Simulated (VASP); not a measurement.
# Sc (Im-3m) in VASP: a series of runs

Sc is run at these levels: r2SCAN; tasks: single point.

Everything below comes from runs of VASP 6.6.1. Logs are shortened: lines on timing, memory, paths and dates and some standing lists are left out, and cuts for length are marked.

## Step 1: The cell of the first run

The structure is cubic, space group Im-3m (No. 229). The conventional cell has a = 3.741 Å, b = 3.741 Å, c = 3.741 Å, α = 90.00°, β = 90.00°, γ = 90.00°. Within 4.3 Å of Sc (site symmetry m-3m) lie 14 Sc at 3.24 to 3.74 Å.

This isn't the form of Sc at room conditions, which is hcp.

## Step 2: Single point, r2SCAN, collinear spin (26.17 Å³/atom)

The input, POSCAR:

```
Sc
1.0
   -1.8703853573      1.8703853573      1.8703853573
    1.8703853573     -1.8703853573      1.8703853573
    1.8703853573      1.8703853573     -1.8703853573
Sc
1
Direct
    0.0000000000      0.0000000000      0.0000000000
```

The input, INCAR.step1:

```
PREC     = Accurate       # precision mode
ENCUT    = 520            # plane-wave cutoff, eV
ISMEAR   = -1             # smearing method
SIGMA    = 0.05           # smearing width, eV
LREAL    = F              # projectors in reciprocal space
LASPH    = T              # aspherical terms in the spheres
NELM     = 150            # most SCF steps
ISPIN    = 2              # spin polarisation
MAGMOM   = 0.299          # initial moments
LMAXMIX  = 4              # l up to which the mixer works
NBANDS   = 16             # bands
GGA      = PE             # functional
ALGO     = Normal         # electronic algorithm
EDIFF    = 1E-4           # SCF threshold, eV
LWAVE    = T              # write WAVECAR
LCHARG   = F              # write CHGCAR
```

The input, INCAR.step2:

```
PREC     = Accurate       # precision mode
ENCUT    = 520            # plane-wave cutoff, eV
EDIFF    = 1E-6           # SCF threshold, eV
ISMEAR   = -1             # smearing method
SIGMA    = 0.05           # smearing width, eV
LREAL    = F              # projectors in reciprocal space
LASPH    = T              # aspherical terms in the spheres
NELM     = 150            # most SCF steps
ALGO     = Normal         # electronic algorithm
ISIF     = 2              # what is computed and relaxed
LWAVE    = F              # write WAVECAR
LCHARG   = F              # write CHGCAR
ISPIN    = 2              # spin polarisation
MAGMOM   = 0.299          # initial moments
LORBIT   = 11             # projections on sites
LMAXMIX  = 4              # l up to which the mixer works
METAGGA  = R2SCAN         # meta-GGA
LMIXTAU  = T            
NBANDS   = 16             # bands
ISTART   = 1
```

The input, KPOINTS:

```
regular mesh
0
Gamma
  20 20 20
```

Potentials or basis: VASP PAW PBE potentials, release 64 (Sc_sv).

The run is started by

```sh
> cat potpaw_PBE.64/Sc_sv/POTCAR > POTCAR
> cp INCAR.step1 INCAR
> mpirun -np 1 vasp_std > vasp.out
> cp INCAR.step2 INCAR
> mpirun -np 1 vasp_std > vasp.out
```

OUTCAR:

```text
PREC = Accurate
   ENCUT = 520
   EDIFF = 1E-6
   ISMEAR = -1
   LREAL = F
   LASPH = T
   NELM = 150
   ISIF = 2
   ISPIN = 2
   LORBIT = 11
   METAGGA = R2SCAN
   ISTART = 1

 ion  position               nearest neighbor table
   1  0.000  0.000  0.000-

  LATTYP: Found a body centered cubic cell.
 ALAT       =     3.7407707146

  Lattice vectors:

 A1 = (  -1.8703853573,   1.8703853573,   1.8703853573)
 A2 = (   1.8703853573,  -1.8703853573,   1.8703853573)
 A3 = (   1.8703853573,   1.8703853573,  -1.8703853573)

Analysis of symmetry for initial positions (statically):
=====================================================================
 Subroutine PRICEL returns:
 Original cell was already a primitive cell.

 Routine SETGRP: Setting up the symmetry group for a
 body centered cubic supercell.

 Subroutine GETGRP returns: Found 48 space group operations
 (whereof 48 operations were pure point group operations)
 out of a pool of 48 trial point group operations.

The static configuration has the point symmetry O_h .

Analysis of symmetry for dynamics (positions and initial velocities):
=====================================================================
 Subroutine PRICEL returns:
 Original cell was already a primitive cell.

 Routine SETGRP: Setting up the symmetry group for a
 body centered cubic supercell.

 Subroutine GETGRP returns: Found 48 space group operations
 (whereof 48 operations were pure point group operations)
 out of a pool of 48 trial point group operations.

The dynamic configuration has the point symmetry O_h .

Analysis of structural, dynamic, and magnetic symmetry:
=====================================================================
 Subroutine PRICEL returns:
 Original cell was already a primitive cell.

 Routine SETGRP: Setting up the symmetry group for a
 body centered cubic supercell.

 Subroutine GETGRP returns: Found 48 space group operations
 (whereof 48 operations were pure point group operations)
 out of a pool of 48 trial point group operations.

The overall configuration has the point symmetry O_h .

 Subroutine INISYM returns: Found 48 space group operations
 (whereof 48 operations are pure point group operations),
 and found     1 'primitive' translations

----------------------------------------------------------------------------------------

                                     Primitive cell

  volume of cell :      26.1730

  direct lattice vectors                    reciprocal lattice vectors
    -1.870385357  1.870385357  1.870385357     0.000000000  0.267324591  0.267324591
     1.870385357 -1.870385357  1.870385357     0.267324591  0.000000000  0.267324591
     1.870385357  1.870385357 -1.870385357     0.267324591  0.267324591  0.000000000

  length of vectors
     3.239602469  3.239602469  3.239602469     0.378054062  0.378054062  0.378054062

  position of ions in fractional coordinates (direct lattice)
     0.000000000  0.000000000  0.000000000

  ion indices of the primitive-cell ions
   primitive index   ion index
                 1           1

----------------------------------------------------------------------------------------

 KPOINTS: regular mesh

Automatic generation of k-mesh.
 Grid dimensions read from file:
 generate k-points for:   20   20   20

 Generating k-lattice:

  Cartesian coordinates                     Fractional coordinates (reciprocal lattice)
     0.000000000  0.013366230  0.013366230     0.050000000  0.000000000  0.000000000
     0.013366230  0.000000000  0.013366230     0.000000000  0.050000000  0.000000000
     0.013366230  0.013366230  0.000000000     0.000000000  0.000000000  0.050000000

  Length of vectors
     0.018902703  0.018902703  0.018902703

  Shift w.r.t. Gamma in fractional coordinates (k-lattice)
     0.000000000  0.000000000  0.000000000

 Subroutine IBZKPT returns following result:
 ===========================================

 Found    256 irreducible k-points:

 Following reciprocal coordinates:
            Coordinates               Weight
  0.000000  0.000000  0.000000      1.000000
  0.050000  0.000000  0.000000     12.000000
  0.100000  0.000000  0.000000     12.000000
  0.150000  0.000000  0.000000     12.000000
  0.200000  0.000000  0.000000     12.000000
  0.250000  0.000000  0.000000     12.000000
[... 16 lines left out ...]
  0.200000  0.100000 -0.000000     48.000000
  0.250000  0.100000  0.000000     48.000000
 [... further k-points ...]
   k-points           NKPTS =    256   k-points in BZ     NKDIM =    256   number of bands    NBANDS=     16
   number of dos      NEDOS =    301   number of ions     NIONS =      1
   total plane-waves  NPLWV =  13824
   dimension x,y,z NGX =    24 NGY =   24 NGZ =   24
   dimension x,y,z NGXF=    48 NGYF=   48 NGZF=   48
   ions per type =               1
   NGX,Y,Z   is equivalent  to a cutoff of  12.32, 12.32, 12.32 a.u.
   NGXF,Y,Z  is equivalent  to a cutoff of  24.63, 24.63, 24.63 a.u.
 SYSTEM =  unknown system
   PREC   = accura    normal or accurate (medium, high low for compatibility)
   ISTART =      1    job   : 0-new  1-cont  2-samecut
   ICHARG =      0    charge: 1-file 2-atom 10-const
   ISPIN  =      2    spin polarized calculation?
   LNONCOLLINEAR =      F non collinear calculations
   LSORBIT =      F    spin-orbit coupling
   LASPH  =      T    aspherical Exc in radial PAW
   ENCUT  =  520.0 eV  38.22 Ry    6.18 a.u.   6.02  6.02  6.02*2*pi/ulx,y,z
   NELM   =    150;   NELMIN=  2; NELMDL=  0     # of ELM steps
   EDIFF  = 0.1E-05   stopping-criterion for ELM
   LREAL  =      F    real-space projection
   EDIFFG = 0.1E-04   stopping-criterion for IOM
   NSW    =      0    number of steps for IOM
   IBRION =     -1    ionic relax: 0-MD 1-quasi-New 2-CG
   NFREE  =      0    steps in history (QN), initial steepest desc. (CG)
   ISIF   =      2    stress and relaxation
   ISYM   =      2    0-nonsym 1-usesym 2-fastsym
   POTIM  = 0.5000    time-step for ionic-motion
   TEBEG  =    0.0;   TEEND  =   0.0 temperature during run
   PSTRESS=    0.0 pullay stress
   NELECT =      11.0000    total number of electrons
   NUPDOWN=      -1.0000    fix difference up-down
   EMIN   =  10.00;   EMAX   =-10.00  energy-range for DOS
   EFERMI =   0.00;   METHOD = LEGACY
   ISMEAR =    -1;   SIGMA  =   0.05  broadening in eV -4-tet -1-fermi 0-gaus
   EFERMI_NEDOS =   21; number of points for ismear=-14 and -15
   IALGO  =     38    algorithm
   IMIX   =      4    mixing-type and parameters
     AMIX     =   0.40;   BMIX     =  1.00
     AMIX_MAG =   1.60;   BMIX_MAG =  1.00
  volume/ion in A,a.u.               =      26.17       176.62
  Fermi-wavevector in a.u.,A,eV,Ry     =   1.226275  2.317324 20.459775  1.503751
  Thomas-Fermi vector in A             =   2.361282
   LORBIT       =     11    0 simple, 1 ext, 2 COOP (PROOUT), +10 PAW based schemes
   METAGGA = R2SCAN    functional components
   LHFCALC =     F    Hartree Fock is set to
   AEXX    =    0.0000 exact exchange contribution
   IVDW    =     0    specifies the selected vdW correction
   LEPSILON=     F    determine dielectric tensor
   LRPA    =     F    only Hartree local field effects (RPA)
 spin polarized calculation
  energy-cutoff  :      520.00
  volume of cell :       26.17
 maximum number of plane-waves:       720
   NGX = 13   NGY = 13   NGZ = 13

 number of electron      10.9999996 magnetization       0.0042099

 number of electron      10.9999996 magnetization      -0.0020395

 Free energy of the ion-electron system (eV)
  ---------------------------------------------------
  ext. energy  EPLUGINS =         0.00000000
  ---------------------------------------------------
  free energy    TOTEN  =       -11.28311084 eV

  energy without entropy =      -11.26369391  energy(sigma->0) =      -11.27340237

 E-fermi :   3.4753     XC(G=0): -10.3439

 val. band max:        3.4743863171   @ k =   0.4000   0.1000   0.1000
 cond. band min:       3.4764399287   @ k =   0.4000   0.1000   0.1000
 fundamental gap:      0.0020536116
 Fermi energy:         3.4753381493

 spin component 1

 k-point     1 :       0.0000    0.0000    0.0000
  band No.  band energies     occupation
      1     -48.4228      1.00000
      2     -25.8787      1.00000
      3     -25.8786      1.00000
      4     -25.8786      1.00000
      5      -1.9881      1.00000
      6       5.1041      0.00000
[... 8 lines left out ...]
     15      22.2916      0.00000
     16      24.2976      0.00000

 k-point     2 :       0.0500    0.0000    0.0000
  band No.  band energies     occupation
      1     -48.4215      1.00000
      2     -25.8870      1.00000
      3     -25.8812      1.00000
      4     -25.8786      1.00000
      5      -1.9213      1.00000
      6       5.0707      0.00000
[... 8 lines left out ...]
     15      22.3324      0.00000
     16      23.4372      0.00000
[... 387 lines left out ...]
      5      -0.2758      1.00000
      6       4.3194      0.00000
[... 8 lines left out ...]
     15      21.6527      0.00000
     16      22.3652      0.00000

 k-point    24 :       0.2500    0.1000    0.0000
  band No.  band energies     occupation
      1     -48.3879      1.00000
      2     -26.1000      1.00000
      3     -25.9507      1.00000
      4     -25.8906      1.00000
      5       0.2955      1.00000
      6       4.0518      0.00001
[... 8 lines left out ...]
     15      22.0438      0.00000
     16      22.3313      0.00000

 [... further k-points ...]

 spin component 2

 k-point     1 :       0.0000    0.0000    0.0000
  band No.  band energies     occupation
      1     -48.4237      1.00000
      2     -25.8796      1.00000
      3     -25.8796      1.00000
      4     -25.8796      1.00000
      5      -1.9904      1.00000
      6       5.1025      0.00000
[... 8 lines left out ...]
     15      22.2905      0.00000
     16      24.2956      0.00000

 k-point     2 :       0.0500    0.0000    0.0000
  band No.  band energies     occupation
      1     -48.4225      1.00000
      2     -25.8879      1.00000
      3     -25.8822      1.00000
      4     -25.8796      1.00000
      5      -1.9236      1.00000
      6       5.0692      0.00000
[... 8 lines left out ...]
     15      22.3311      0.00000
     16      23.4351      0.00000
[... 387 lines left out ...]
      5      -0.2780      1.00000
      6       4.3178      0.00000
[... 8 lines left out ...]
     15      21.6509      0.00000
     16      22.3632      0.00000

 k-point    24 :       0.2500    0.1000    0.0000
  band No.  band energies     occupation
      1     -48.3888      1.00000
      2     -26.1010      1.00000
      3     -25.9517      1.00000
      4     -25.8915      1.00000
      5       0.2933      1.00000
      6       4.0502      0.00001
[... 8 lines left out ...]
     15      22.0419      0.00000
     16      22.3294      0.00000

 [... further k-points ...]

------------------------ aborting loop because EDIFF is reached ----------------------------------------

  FORCE on cell =-STRESS in cart. coord.  units (eV):
  Direction    XX          YY          ZZ          XY          YZ          ZX
  --------------------------------------------------------------------------------------
  -------------------------------------------------------------------------------------
  Total       -0.3175361     -0.3175361     -0.3175361      0.0000000      0.0000000     -0.0000000
  in kB      -19.4379452    -19.4379452    -19.4379452      0.0000000      0.0000000     -0.0000000
  external PRESSURE =     -19.4379452 kB  Pullay stress =       0.0000000 kB

 VOLUME and BASIS-vectors are now :
 -----------------------------------------------------------------------------
  energy-cutoff  :      520.00
  volume of cell :       26.17
      direct lattice vectors                 reciprocal lattice vectors
    -1.870385357  1.870385357  1.870385357     0.000000000  0.267324591  0.267324591
     1.870385357 -1.870385357  1.870385357     0.267324591  0.000000000  0.267324591
     1.870385357  1.870385357 -1.870385357     0.267324591  0.267324591  0.000000000

 POSITION                                       TOTAL-FORCE (eV/Angst)
 -----------------------------------------------------------------------------------
      0.00000      0.00000      0.00000        -0.000000      0.000000     -0.000000
 -----------------------------------------------------------------------------------
    total drift:                               -0.000000     -0.000000      0.000000

  FREE ENERGIE OF THE ION-ELECTRON SYSTEM (eV)
  ---------------------------------------------------
  free  energy   TOTEN  =       -11.2831108383 eV

  energy  without entropy=      -11.2636939061  energy(sigma->0) =      -11.27340237

 total charge

# of ion       s       p       d       tot
------------------------------------------
    1        2.246   6.116   0.897   9.258

 magnetization (x)

# of ion       s       p       d       tot
------------------------------------------
    1       -0.000  -0.000  -0.001  -0.001
```

It took 8.2 min on 1 thread of AMD EPYC 9R45 (Zen 5), shared host; peak memory 0.24 GiB.

What came out:

```yaml
Free_energy: -11.2831 eV
Pressure: -1.9 GPa
Net_moment: 0.00 μB per cell
Valence_electrons_inside_the_program's_atomic_spheres: Sc 9.26
```

Levels at points of the mesh, in eV from the Fermi level:
Spin up:
```tsv
k point	band 1	band 2	band 3	band 4	band 5	band 6	band 7	band 8	band 9	band 10
(0.00, 0.00, 0.00)	-51.90	-29.35	-29.35	-29.35	-5.46	1.63	1.63	1.63	2.88	2.88
(0.50, 0.00, 0.00)	-51.85	-29.68	-29.46	-29.36	-1.74	0.20	0.47	2.88	3.17	4.16
(0.50, 0.50, 0.50)	-51.81	-29.58	-29.58	-29.58	-1.18	-1.18	3.89	3.89	3.89	6.14
```
Spin down:
```
           k point  band 3  band 4  band 5  band 6  band 7  band 8
(0.00, 0.00, 0.00)  -29.35  -29.35   -5.47    1.63    1.63    1.63
(0.50, 0.00, 0.00)  -29.46  -29.36   -1.75    0.19    0.46    2.87
(0.50, 0.50, 0.50)  -29.58  -29.58   -1.19   -1.19    3.89    3.89
```

Caveat: the PAW data sets were made with another functional, which shifts forces and pressure a little.

## Step 3: Single point, r2SCAN (25.15 Å³/atom)

This run uses another cell than the first one, of 25.15 Å³/atom.

The input, POSCAR:

```
Sc
1.0
   -1.8457309867      1.8457309867      1.8457309867
    1.8457309867     -1.8457309867      1.8457309867
    1.8457309867      1.8457309867     -1.8457309867
Sc
1
Direct
    0.0000000000      0.0000000000      0.0000000000
```

The input, INCAR.step1:

```
PREC     = Accurate       # precision mode
ENCUT    = 550            # plane-wave cutoff, eV
ISMEAR   = -1             # smearing method
SIGMA    = 0.1            # smearing width, eV
LREAL    = False          # projectors in reciprocal space
LASPH    = True           # aspherical terms in the spheres
NELM     = 120            # most SCF steps
NBANDS   = 12             # bands
GGA      = PE             # functional
ALGO     = Normal         # electronic algorithm
EDIFF    = 1E-5           # SCF threshold, eV
LWAVE    = True           # write WAVECAR
LCHARG   = False          # write CHGCAR
GGA_COMPAT= False
```

The input, INCAR.step2:

```
PREC     = Accurate       # precision mode
ENCUT    = 550            # plane-wave cutoff, eV
EDIFF    = 1E-6           # SCF threshold, eV
ISMEAR   = -1             # smearing method
SIGMA    = 0.1            # smearing width, eV
LREAL    = False          # projectors in reciprocal space
LASPH    = True           # aspherical terms in the spheres
NELM     = 120            # most SCF steps
ALGO     = Normal         # electronic algorithm
ISIF     = 2              # what is computed and relaxed
LWAVE    = False          # write WAVECAR
LCHARG   = False          # write CHGCAR
METAGGA  = R2SCAN         # meta-GGA
LMIXTAU  = True         
NBANDS   = 12             # bands
ISTART   = 1            
GGA_COMPAT= False
```

The input, KPOINTS:

```
regular mesh
0
Gamma
  14 14 14
```

Potentials or basis: VASP PAW PBE potentials, release 64 (Sc_sv).

The run is started by

```sh
> cat potpaw_PBE.64/Sc_sv/POTCAR > POTCAR
> cp INCAR.step1 INCAR
> mpirun -np 1 vasp_std > vasp.out
> cp INCAR.step2 INCAR
> mpirun -np 1 vasp_std > vasp.out
```

Wall time 55 s (1 thread of Intel Xeon 8481C, shared host); peak memory 0.17 GiB.

It converged, with:

| Property | Result |
| --- | --- |
| Free energy | -11.3162 eV |
| Pressure | 0.2 GPa |
| Band gap on the k mesh | zero (an odd number of electrons rules out a gap without spin polarisation) |

Levels at points of the mesh, in eV from the Fermi level:
| k point | band 1 | band 2 | band 3 | band 4 | band 5 | band 6 | band 7 | band 8 | band 9 | band 10 |
| --- | --- | --- | --- | --- | --- | --- | --- | --- | --- | --- |
| (0.00, 0.00, 0.00) | -51.77 | -29.21 | -29.21 | -29.21 | -5.55 | 1.69 | 1.69 | 1.69 | 3.01 | 3.01 |
| (0.50, 0.00, 0.00) | -51.71 | -29.59 | -29.33 | -29.21 | -1.81 | 0.26 | 0.46 | 3.02 | 3.32 | 4.37 |
| (0.50, 0.50, 0.50) | -51.67 | -29.47 | -29.47 | -29.47 | -1.27 | -1.27 | 4.08 | 4.08 | 4.08 | 6.39 |

Caveat: the PAW data sets were made with another functional, which shifts forces and pressure a little.
